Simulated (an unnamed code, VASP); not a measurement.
## Two plane-wave programs on Zr3SnSe

File INCAR:

```
PREC = Accurate
ENCUT = 520
EDIFF = 1E-6
ISMEAR = 0
SIGMA = 0.1
LREAL = False
LASPH = True
NELM = 100
ALGO = Normal
ISIF = 2
LWAVE = False
LCHARG = False
GGA = PE
NBANDS = 36
```

The input KPOINTS:

```
regular mesh
0
Gamma
  4 4 4
```

POSCAR

```
Zr3SnSe
1.0
    4.2968050400      0.0000000000      0.0000000000
    0.0000000000      4.2968050400      0.0000000000
    0.0000000000      0.0000000000      5.4461805300
Zr Sn Se
3 1 1
Direct
    0.5000000000      0.5000000000      0.1201000000
    0.0000000000      0.5000000000      0.5209000100
    0.5000000000      0.0000000000      0.5209000100
    0.0000000000      0.0000000000      0.0000000000
    0.5000000000      0.5000000000      0.6800000100
```

Input for the unnamed code:

```yaml
crystal:
  lattice:
    - [4.29680504, 0.0, 0.0]
    - [0.0, 4.29680504, 0.0]
    - [0.0, 0.0, 5.44618053]
  atoms:
    - { symbol: Zr, position: [0.5, 0.5, 0.1201] }
    - { symbol: Zr, position: [0.0, 0.5, 0.52090001] }
    - { symbol: Zr, position: [0.5, 0.0, 0.52090001] }
    - { symbol: Sn, position: [0.0, 0.0, 0.0] }
    - { symbol: Se, position: [0.5, 0.5, 0.68000001] }
basis:
  ecutwfc: 420
kpoints:
  mp_grid: { grid: [4, 4, 4] }
hamiltonian:
  xc: pbe
scf:
  occupations: { method: gaussian, width: 0.1 }
  lower_state_search: "off"
output:
  forces: true
  stress: true
  eigenvalues: true
```

Change from the starting cell: species swapped into the CeBPt3 type (P4mm, No. 99).

Alike in both runs: task single point; functional PBE; k mesh 4 × 4 × 4; occupations gaussian, width 0.1 eV; no spin polarisation.

|  | VASP | unnamed code |
| --- | --- | --- |
| version | VASP 6.6.1 | unnamed code |
| potentials or method | VASP PAW PBE potentials, release 64 (Zr_sv, Sn_d, Se) | scalar-relativistic, plane waves, PAW |
| plane-wave cutoff (eV) | 520 | 420 |
| valence electrons in the cell | 56 | 66 |

The unnamed code gave:

| Item | Value |
| --- | --- |
| gap on the k mesh at the Fermi level (eV) | none |
| rms of the force components (eV/Å) | 1.479 |

Problem. Which values does VASP return?

Solution. gap on the k mesh at the Fermi level (eV): none; rms of the force components (eV/Å): 1.492.

Atom by atom the forces differ by 0.015 eV/Å (rms over components). A gap of «none» marks a metal or a gap that the smearing closes. VASP's potentials hold 56 valence electrons a cell and the unnamed code's 66, so a difference there can come from the potentials and not from the codes.

The k mesh is coarse, so the values compare programs but aren't converged.

Time and hardware:

|  | unnamed code | VASP |
| --- | --- | --- |
| wall time | 12 s | not given |
| run on | 1 thread | 1 core |
| processor | Intel Xeon at 2.7 GHz | AMD EPYC 9R45 (Zen 5) |
| launch command | `dft run input.yaml --threads 1 --pin off --max-ram 2560MiB --backend cpu --events-out ev --progress --plain --runs-dir out` | `mpirun -np 1 vasp_std > vasp.out` |

Each run was timed once on a shared host, so it is rough. A run may also have computed things that aren't shown. The unnamed code was a development build. These times show the scale of the cost.
